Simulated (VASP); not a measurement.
# Zr in VASP: single point with PBE

Aim: the single point of Zr with PBE.

Program: VASP 6.6.1. These are calculated values, not measurements. Logs are shortened: lines on timing, memory, paths and dates and some standing lists are left out, and cuts for length are marked.

**1. The cell of the first run**

The cell holds a single atom in a box, 1 atom: a = 14.000 Å, b = 14.400 Å, c = 14.800 Å, α = 90.00°, β = 90.00°, γ = 90.00°.

**2. Single point, PBE, collinear spin**

INCAR

```
SYSTEM = Zr
  ALGO = Normal
  EDIFF = 1E-6
  ENCUT = 400
  GGA = PE
  GGA_COMPAT = .False.
  ISIF = 2
  ISMEAR = -1
  ISPIN = 2
  ISYM = 0
  LASPH = .True.
  LCHARG = .False.
  LMAXMIX = 4
  LORBIT = 11
  LREAL = .False.
  LWAVE = .False.
  MAGMOM = 2
  NBANDS = 16
  NELM = 200
  PREC = Accurate
  SIGMA = 0.01
```

KPOINTS

```
k-points
0
Gamma
  1 1 1
  0 0 0
```

POSCAR

```
Zr
1.0
   14.0000000000      0.0000000000      0.0000000000
    0.0000000000     14.4000000000      0.0000000000
    0.0000000000      0.0000000000     14.8000000000
Zr
1
Direct
    0.5000000000      0.5000000000      0.5000000000
```

Potentials or basis: VASP PAW PBE potentials, release 64 (Zr_sv).

On the command line:

```
$ cat potpaw_PBE.64/Zr_sv/POTCAR > POTCAR
$ mpirun -np 1 vasp_gam > vasp.out
```

OUTCAR:

```text
SYSTEM = Zr
   EDIFF = 1E-6
   ENCUT = 400
   GGA = PE
   ISIF = 2
   ISMEAR = -1
   ISPIN = 2
   ISYM = 0
   LASPH = .True.
   LORBIT = 11
   LREAL = .False.
   NELM = 200
   PREC = Accurate

 ion  position               nearest neighbor table
   1  0.500  0.500  0.500-

IMPORTANT INFORMATION: All symmetrisations will be switched off!
NOSYMM: (Re-)initialisation of all symmetry stuff for point group C_1.

----------------------------------------------------------------------------------------

                                     Primitive cell

  volume of cell :    2983.6800

  direct lattice vectors                    reciprocal lattice vectors
    14.000000000  0.000000000  0.000000000     0.071428571  0.000000000  0.000000000
     0.000000000 14.400000000  0.000000000     0.000000000  0.069444444  0.000000000
     0.000000000  0.000000000 14.800000000     0.000000000  0.000000000  0.067567568

  length of vectors
    14.000000000 14.400000000 14.800000000     0.071428571  0.069444444  0.067567568

  position of ions in fractional coordinates (direct lattice)
     0.500000000  0.500000000  0.500000000

  ion indices of the primitive-cell ions
   primitive index   ion index
                 1           1

----------------------------------------------------------------------------------------

 KPOINTS: k-points

Automatic generation of k-mesh.
 Grid dimensions read from file:
 generate k-points for:    1    1    1

 Generating k-lattice:

  Cartesian coordinates                     Fractional coordinates (reciprocal lattice)
     0.071428571  0.000000000  0.000000000     1.000000000  0.000000000  0.000000000
     0.000000000  0.069444444  0.000000000     0.000000000  1.000000000  0.000000000
     0.000000000  0.000000000  0.067567568     0.000000000  0.000000000  1.000000000

  Length of vectors
     0.071428571  0.069444444  0.067567568

  Shift w.r.t. Gamma in fractional coordinates (k-lattice)
     0.000000000  0.000000000  0.000000000

 Subroutine IBZKPT returns following result:
 ===========================================

 Found      1 irreducible k-points:

 Following reciprocal coordinates:
            Coordinates               Weight
  0.000000  0.000000  0.000000      1.000000
   k-points           NKPTS =      1   k-points in BZ     NKDIM =      1   number of bands    NBANDS=     16
   number of dos      NEDOS =    301   number of ions     NIONS =      1
   total plane-waves  NPLWV = 903168
   dimension x,y,z NGX =    96 NGY =   96 NGZ =   98
   dimension x,y,z NGXF=   192 NGYF=  192 NGZF=  196
   ions per type =               1
   NGX,Y,Z   is equivalent  to a cutoff of  11.40, 11.08, 11.01 a.u.
   NGXF,Y,Z  is equivalent  to a cutoff of  22.80, 22.17, 22.02 a.u.
 SYSTEM =  Zr
   PREC   = accura    normal or accurate (medium, high low for compatibility)
   ISTART =      0    job   : 0-new  1-cont  2-samecut
   ICHARG =      2    charge: 1-file 2-atom 10-const
   ISPIN  =      2    spin polarized calculation?
   LNONCOLLINEAR =      F non collinear calculations
   LSORBIT =      F    spin-orbit coupling
   LASPH  =      T    aspherical Exc in radial PAW
   ENCUT  =  400.0 eV  29.40 Ry    5.42 a.u.  22.83 23.48 24.14*2*pi/ulx,y,z
   NELM   =    200;   NELMIN=  2; NELMDL= -5     # of ELM steps
   EDIFF  = 0.1E-05   stopping-criterion for ELM
   LREAL  =      F    real-space projection
   EDIFFG = 0.1E-04   stopping-criterion for IOM
   NSW    =      0    number of steps for IOM
   IBRION =     -1    ionic relax: 0-MD 1-quasi-New 2-CG
   NFREE  =      0    steps in history (QN), initial steepest desc. (CG)
   ISIF   =      2    stress and relaxation
   ISYM   =      0    0-nonsym 1-usesym 2-fastsym
   POTIM  = 0.5000    time-step for ionic-motion
   TEBEG  =    0.0;   TEEND  =   0.0 temperature during run
   PSTRESS=    0.0 pullay stress
   NELECT =      12.0000    total number of electrons
   NUPDOWN=      -1.0000    fix difference up-down
   EMIN   =  10.00;   EMAX   =-10.00  energy-range for DOS
   EFERMI =   0.00;   METHOD = LEGACY
   ISMEAR =    -1;   SIGMA  =   0.01  broadening in eV -4-tet -1-fermi 0-gaus
   EFERMI_NEDOS =   21; number of points for ismear=-14 and -15
   IALGO  =     38    algorithm
   IMIX   =      4    mixing-type and parameters
     AMIX     =   0.40;   BMIX     =  1.00
     AMIX_MAG =   1.60;   BMIX_MAG =  1.00
  volume/ion in A,a.u.               =    2983.68     20134.87
  Fermi-wavevector in a.u.,A,eV,Ry     =   0.260346  0.491983  0.922205  0.067780
  Thomas-Fermi vector in A             =   1.088001
   LORBIT       =     11    0 simple, 1 ext, 2 COOP (PROOUT), +10 PAW based schemes
   GGA     = PE    functional components
   LHFCALC =     F    Hartree Fock is set to
   AEXX    =    0.0000 exact exchange contribution
   IVDW    =     0    specifies the selected vdW correction
   LEPSILON=     F    determine dielectric tensor
   LRPA    =     F    only Hartree local field effects (RPA)
 spin polarized calculation
  energy-cutoff  :      400.00
  volume of cell :     2983.68
 maximum number of plane-waves:     27122
 NGX is ok and might be reduce to    90

 number of electron      12.0000000 magnetization       2.0000000

 Free energy of the ion-electron system (eV)
  ---------------------------------------------------
  ext. energy  EPLUGINS =         0.00000000
  ---------------------------------------------------
  free energy    TOTEN  =        -2.24875632 eV

  energy without entropy =       -2.24875632  energy(sigma->0) =       -2.24875632

 E-fermi :  -3.6601     XC(G=0):  -0.5176

 val. band max:       -3.8905102993   @ k =   0.0000   0.0000   0.0000
 cond. band min:      -3.3868506609   @ k =   0.0000   0.0000   0.0000
 fundamental gap:      0.5036596384
 Fermi energy:        -3.6601305946

 spin component 1

 k-point     1 :       0.0000    0.0000    0.0000
  band No.  band energies     occupation
      1     -54.3841      1.00000
      2     -32.4427      1.00000
      3     -32.4422      1.00000
      4     -32.3180      1.00000
      5      -4.4599      1.00000
      6      -4.0698      1.00000
      7      -4.0694      1.00000
      8      -3.3869      0.00000
      9      -3.3867      0.00000
     10      -3.3153      0.00000
     11      -1.4928      0.00000
     12      -1.3460      0.00000
     13      -1.3454      0.00000
     14      -0.1136      0.00000
     15       0.5244      0.00000
     16       0.5283      0.00000
 Fermi energy:        -3.6601305946

 spin component 2

 k-point     1 :       0.0000    0.0000    0.0000
  band No.  band energies     occupation
      1     -53.5307      1.00000
      2     -31.5346      1.00000
      3     -31.5344      1.00000
      4     -31.1738      1.00000
      5      -3.8905      1.00000
      6      -2.9937      0.00000
      7      -2.9934      0.00000
      8      -2.5941      0.00000
      9      -2.1995      0.00000
     10      -2.1992      0.00000
     11      -1.1956      0.00000
     12      -1.1937      0.00000
     13      -0.7904      0.00000
     14      -0.1038      0.00000
     15       0.4952      0.00000
     16       0.5485      0.00000

------------------------ aborting loop because EDIFF is reached ----------------------------------------

  FORCE on cell =-STRESS in cart. coord.  units (eV):
  Direction    XX          YY          ZZ          XY          YZ          ZX
  --------------------------------------------------------------------------------------
  -------------------------------------------------------------------------------------
  Total       -0.0613721     -0.0642514     -0.0631759     -0.0016780      0.0015514     -0.0014259
  in kB       -0.0329556     -0.0345017     -0.0339242     -0.0009011      0.0008331     -0.0007657
  external PRESSURE =      -0.0337939 kB  Pullay stress =       0.0000000 kB

 VOLUME and BASIS-vectors are now :
 -----------------------------------------------------------------------------
  energy-cutoff  :      400.00
  volume of cell :     2983.68
      direct lattice vectors                 reciprocal lattice vectors
    14.000000000  0.000000000  0.000000000     0.071428571  0.000000000  0.000000000
     0.000000000 14.400000000  0.000000000     0.000000000  0.069444444  0.000000000
     0.000000000  0.000000000 14.800000000     0.000000000  0.000000000  0.067567568

 POSITION                                       TOTAL-FORCE (eV/Angst)
 -----------------------------------------------------------------------------------
      7.00000      7.20000      7.40000        -0.000000      0.000000     -0.000000
 -----------------------------------------------------------------------------------
    total drift:                               -0.000000      0.000000     -0.000000

  FREE ENERGIE OF THE ION-ELECTRON SYSTEM (eV)
  ---------------------------------------------------
  free  energy   TOTEN  =        -2.2487563232 eV

  energy  without entropy=       -2.2487563232  energy(sigma->0) =       -2.24875632

 total charge

# of ion       s       p       d       tot
------------------------------------------
    1        2.340   5.864   1.442   9.646

 magnetization (x)

# of ion       s       p       d       tot
------------------------------------------
    1        0.028   0.004   1.364   1.397
```

Run time: 13 min. Hardware: 1 thread of Intel Xeon 8481C, shared host; peak memory 2.1 GiB.

Results:

| Quantity | Value |
| --- | --- |
| Free energy | -2.2488 eV |
| Pressure | 0.0 GPa |
| Band gap on the k mesh | 0.50 eV |
| Net moment | 2.00 μB per cell |
| Site moments | Zr +1.40 μB |
| Valence electrons inside the program's atomic spheres | Zr 9.65 |
